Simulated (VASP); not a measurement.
Set up this calculation in VASP 6.6.1, as the native input.

* Task: single point
* Functional: PBE
* Potentials or basis: VASP PAW PBE potentials, release 64 (Si)
* Cutoff: 400 eV
* k mesh: 9 × 9 × 1
* Occupations: gaussian, width 0.1 eV
* Spin: collinear spin
* Starting moments: [2.0] μB
* Dipole correction: yes
* Further INCAR settings: ALGO = Normal; EDIFF = 1e-06; NBANDS = 12; NELMDL = -8

The structure of Si lies in POSCAR:

```
Si
1.0
    3.6514992400      0.0000000000      0.0000000000
   -1.8257496200      3.1622911000      0.0000000000
    0.0000000000      0.0000000000     30.6548001707
Si
1
Direct
    0.0000000006      1.0000000006      0.7227781187
```

One way to write it, as run:

INCAR

```
  PREC = Accurate
  ENCUT = 400
  EDIFF = 1E-6
  ISMEAR = 0
  SIGMA = 0.1
  LREAL = False
  LASPH = True
  NELM = 200
  ALGO = Normal
  ISIF = 2
  LWAVE = False
  LCHARG = False
  ISPIN = 2
  MAGMOM = 2
  LORBIT = 11
  LDIPOL = True
  IDIPOL = 3
  DIPOL = 0.5 0.5 0.723
  GGA = PE
  NBANDS = 12
  GGA_COMPAT = False
  NELMDL = -8
```

KPOINTS

```
regular mesh
0
Gamma
  9 9 1
```

Potentials or basis: VASP PAW PBE potentials, release 64 (Si).

Run with:

```sh
$ cat potpaw_PBE.64/Si/POTCAR > POTCAR
$ mpirun -np 1 vasp_std > vasp.out
```

It gave:

```
Net moment                                            : 0.24 μB per cell
Site moments                                          : Si +0.07 μB
Valence electrons inside the program's atomic spheres : Si 1.44
```

Caveat: a moment this small can come from the mesh or the smearing.

Wall time 4.8 min on 1 thread of Intel Xeon 8481C (shared host), peak memory 0.42 GiB.
